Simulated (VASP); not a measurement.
Wanted: the native input for a VASP 6.6.1 run.

- Task: single point
- Functional: PBE
- Potentials or basis: VASP PAW PBE potentials, release 64 (Tl_d, Cl)
- Cutoff: 500 eV
- k mesh: 7 × 7 × 7
- Occupations: gaussian, width 0.011 eV
- Spin: no spin polarisation
- Dipole correction: no
- Further INCAR settings: ALGO = Normal; EDIFF = 1e-06; NBANDS = 17

The structure of TlCl lies in POSCAR:

```
TlCl
1.0
    3.8340000000      0.0000000000      0.0000000000
    0.0000000000      3.8340000000      0.0000000000
    0.0000000000      0.0000000000      3.8340000000
Tl Cl
1 1
Direct
    0.0000000000      0.0000000000      0.0000000000
    0.5000000000      0.5000000000      0.5000000000
```

The input as run:

INCAR

```
SYSTEM = TlCl
PREC = Accurate
ENCUT = 500
EDIFF = 1E-6
ISMEAR = 0
SIGMA = 0.011
LREAL = .FALSE.
LASPH = .TRUE.
NELM = 120
ALGO = Normal
ISIF = 2
LWAVE = .FALSE.
LCHARG = .FALSE.
GGA = PE
NBANDS = 17
GGA_COMPAT = .FALSE.
```

KPOINTS

```
regular mesh
0
G
  7 7 7
  0 0 0
```

Potentials or basis: VASP PAW PBE potentials, release 64 (Tl_d, Cl).

Launch:

```sh
$ cat potpaw_PBE.64/Tl_d/POTCAR potpaw_PBE.64/Cl/POTCAR > POTCAR
$ mpirun -np 1 vasp_std > vasp.out
```

Results of the run:

The pressure is 1.2 GPa. The band gap on the k mesh is 2.54 eV, direct.

Caveat: spin-orbit coupling is left out, which moves the levels of the heavy elements.

Run time: 6.2 s on 1 thread of Intel(R) Xeon(R) 6975P-C (Granite Rapids) (shared host), peak memory 0.16 GiB.
